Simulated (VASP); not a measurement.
Input of a VASP 6.6.1 run:

The input INCAR:

```
SYSTEM = C
PREC = Accurate ; ENCUT = 520
EDIFF = 1E-8 ; ISMEAR = -1
SIGMA = 0.03 ; LREAL = .FALSE.
LASPH = .TRUE. ; NELM = 120
ALGO = Normal ; ISIF = 2
LWAVE = .FALSE. ; LCHARG = .FALSE.
GGA = PE ; LEFG = .TRUE.
NBANDS = 8 ; GGA_COMPAT = .FALSE.
```

KPOINTS

```
Automatic mesh
0
G
  16 16 16
  0 0 0
```

File POSCAR:

```
C
1.0
   -1.1840853010      1.1840853010      1.1840853010
    1.1840853010     -1.1840853010      1.1840853010
    1.1840853010      1.1840853010     -1.1840853010
C
1
Direct
    0.0000000000      0.0000000000      0.0000000000
```

Potentials or basis: VASP PAW PBE potentials, release 64 (C).

Run with:

```bash
$ cat potpaw_PBE.64/C/POTCAR > POTCAR
$ mpirun -np 1 vasp_std > vasp.out
```

(1) Estimate the pressure.

(2) Predict the band gap on the k mesh.

Answers

(1) 0.1 GPa.

(2) zero (bands 2 and 3 overlap by 14.05 eV).

The VASP run behind this took 4.4 s on one MPI rank of Intel Xeon 8259CL. The host was shared with other jobs.
